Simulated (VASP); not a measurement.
# AlFe: relaxation of cell and atoms with RPBE

The system is AlFe.

```
CELL_PARAMETERS angstrom
2.93382 0.00000 0.00000
0.00000 2.93382 0.00000
0.00000 0.00000 2.93382
ATOMIC_POSITIONS crystal
Al 0.00000 0.00000 0.00000
Fe 0.50000 0.50000 0.50000
```

```yaml
Program: VASP 6.6.1
Task: relaxation of cell and atoms
Functional: RPBE
Potentials_or_basis: VASP PAW PBE potentials, release 64 (Al, Fe)
Cutoff: 600 eV
k_mesh: 9 × 9 × 9
Occupations: fermi-dirac, width 0.1 eV
Spin: no spin polarisation
Dipole_correction: no
Further_INCAR_settings: ALGO = Normal; EDIFF = 1e-07; IBRION = 2; EDIFFG = -0.01; NSW = 60; ISIF = 3
```

```json
{
  "Relaxed volume": "12.08 Å³/atom",
  "Relaxed cell": "a = 2.891 Å, b = 2.891 Å, c = 2.891 Å, α = 90.00°, β = 90.00°, γ = 90.00°",
  "Space group after relaxing (to 0.1 Å)": "Pm-3m (No. 221)",
  "Energy gained by relaxing": "12.2 meV/atom",
  "Ionic steps": "3",
  "Pressure after relaxing": "0.0 GPa",
  "Band gap on the k mesh": "zero (an odd number of electrons rules out a gap without spin polarisation)"
}
```

Step by step:
| step | energy change (eV) | largest force (eV/Å) | pressure (GPa) | volume (Å³) |
| --- | --- | --- | --- | --- |
| 1 | 0.0000 | 0.0000 | -6.81 | 25.25 |
| 2 | -0.0090 | 0.0000 | 6.21 | 23.34 |
| 3 | -0.0243 | 0.0000 | -0.02 | 24.16 |

Final structure:
```yaml
crystal:
  lattice:
    - [2.89081, 0.00000, 0.00000]
    - [0.00000, 2.89081, 0.00000]
    - [0.00000, 0.00000, 2.89081]
  atoms:
    - { symbol: Al, position: [0.00000, 0.00000, 0.00000] }
    - { symbol: Fe, position: [0.50000, 0.50000, 0.50000] }
```

Levels at points of the mesh, in eV from the Fermi level:
```tsv
k point	band 3	band 4	band 5	band 6	band 7	band 8	band 9
(0.00, 0.00, 0.00)	-2.14	0.14	0.14	0.14	6.41	6.41	6.41
```

Wall time 21 s on 1 thread of AMD EPYC 7R43 64-Core Processor (Zen 3), on a shared host, peak memory 0.11 GiB.

Caveat: the PAW data sets were made with another functional, which shifts forces and pressure a little; the run has no spin polarisation. Spin polarisation is off, so any magnetic state and its effect on volume and gap are missing.
